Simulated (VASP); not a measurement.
Set up this calculation in VASP 6.6.1, as the native input.

```
Task                   : single point
Functional             : PBE
Potentials or basis    : VASP PAW PBE potentials, release 64 (Ce, Si, Pt)
Cutoff                 : 500 eV
k mesh                 : 10 × 10 × 8
Occupations            : gaussian, width 0.05 eV
Spin                   : no spin polarisation
Dipole correction      : no
Further INCAR settings : ALGO = Normal; EDIFF = 1e-06; NBANDS = 31
```

The structure of CeSiPt3 lies in POSCAR:

```
CeSiPt3
1.0
    4.0702694407      0.0000000000      0.0000000000
    0.0000000000      4.0702694407      0.0000000000
    0.0000000000      0.0000000000      5.5472122602
Ce Si Pt
1 1 3
Direct
    0.5000000000      0.5000000000      0.7297707535
    0.0000000000      0.0000000000      0.0066387675
    0.5000000000      0.0000000000      0.2373425241
    0.0000000000      0.5000000000      0.2373425241
    0.0000000000      0.0000000000      0.5893054207
```

The input as run:

INCAR

```
SYSTEM = CeSiPt3
ALGO     = Normal         ! electronic algorithm
EDIFF    = 1E-6           ! SCF threshold, eV
ENCUT    = 500            ! plane-wave cutoff, eV
GGA      = PE             ! functional
GGA_COMPAT= .False.      
ISIF     = 2              ! what is computed and relaxed
ISMEAR   = 0              ! smearing method
LASPH    = .True.         ! aspherical terms in the spheres
LCHARG   = .True.         ! write CHGCAR
LELF     = .True.         ! ELF
LMAXMIX  = 6              ! l up to which the mixer works
LREAL    = .False.        ! projectors in reciprocal space
LVHAR    = .True.       
LWAVE    = .False.        ! write WAVECAR
NBANDS   = 31             ! bands
NELM     = 200            ! most SCF steps
PREC     = Accurate       ! precision mode
SIGMA    = 0.05           ! smearing width, eV
```

KPOINTS

```
k-points
0
Gamma
  10 10 8
  0 0 0
```

Potentials or basis: VASP PAW PBE potentials, release 64 (Ce, Si, Pt).

Launch:

```console
$ cat potpaw_PBE.64/Ce/POTCAR potpaw_PBE.64/Si/POTCAR potpaw_PBE.64/Pt/POTCAR > POTCAR
$ mpirun -np 1 vasp_std > vasp.out
```

Results of the run:

The pressure is -0.2 GPa and the largest force is 0.012 eV/Å. The band gap on the k mesh is zero (bands 23 and 24 overlap by 0.52 eV).

Caveat: spin-orbit coupling is left out, which moves the levels of the heavy elements; semilocal functionals describe open f shells poorly, which spoils levels, moments and volumes.

Wall time 7.4 min on 1 thread of Intel(R) Xeon(R) Processor (Emerald Rapids), with other jobs on the host, peak memory 0.41 GiB.
